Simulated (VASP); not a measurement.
Set up this calculation in VASP 6.6.1, as the native input.

| Quantity | Value |
| --- | --- |
| Task | single point |
| Functional | PBEsol |
| Potentials or basis | VASP PAW PBE potentials, release 64 (Mg, S) |
| Cutoff | 520 eV |
| k mesh | 16 × 16 × 16 |
| Occupations | fermi-dirac, width 0.05 eV |
| Spin | no spin polarisation |
| Dipole correction | no |
| Further INCAR settings | ALGO = Normal; EDIFF = 1e-07; NBANDS = 11 |

The structure of MgS lies in POSCAR:

```
MgS
1.0
    0.0000000000      2.5909606443      2.5909606443
    2.5909606443      0.0000000000      2.5909606443
    2.5909606443      2.5909606443      0.0000000000
Mg S
1 1
Direct
    0.0000000000      0.0000000000      0.0000000000
    0.5000000000      0.5000000000      0.5000000000
```

The input as run:

INCAR

```
PREC = Accurate
ENCUT = 520
EDIFF = 1E-7
ISMEAR = -1
SIGMA = 0.05
LREAL = False
LASPH = True
NELM = 60
ALGO = Normal
ISIF = 2
LWAVE = False
LCHARG = False
GGA = PS
NBANDS = 11
```

KPOINTS

```
Automatic mesh
0
Gamma
  16 16 16
```

Potentials or basis: VASP PAW PBE potentials, release 64 (Mg, S).

Command:

```console
$ cat potpaw_PBE.64/Mg/POTCAR potpaw_PBE.64/S/POTCAR > POTCAR
$ mpirun -np 1 vasp_std > vasp.out
```

Results of the run:

- Pressure: -0.2 GPa
- Band gap on the k mesh: 2.73 eV (least direct gap 3.69 eV)

Caveat: the PAW data sets were made with another functional, which shifts forces and pressure a little.

It took 22 s on 1 thread of Intel Xeon 8481C, on a shared host, peak memory 0.2 GiB.
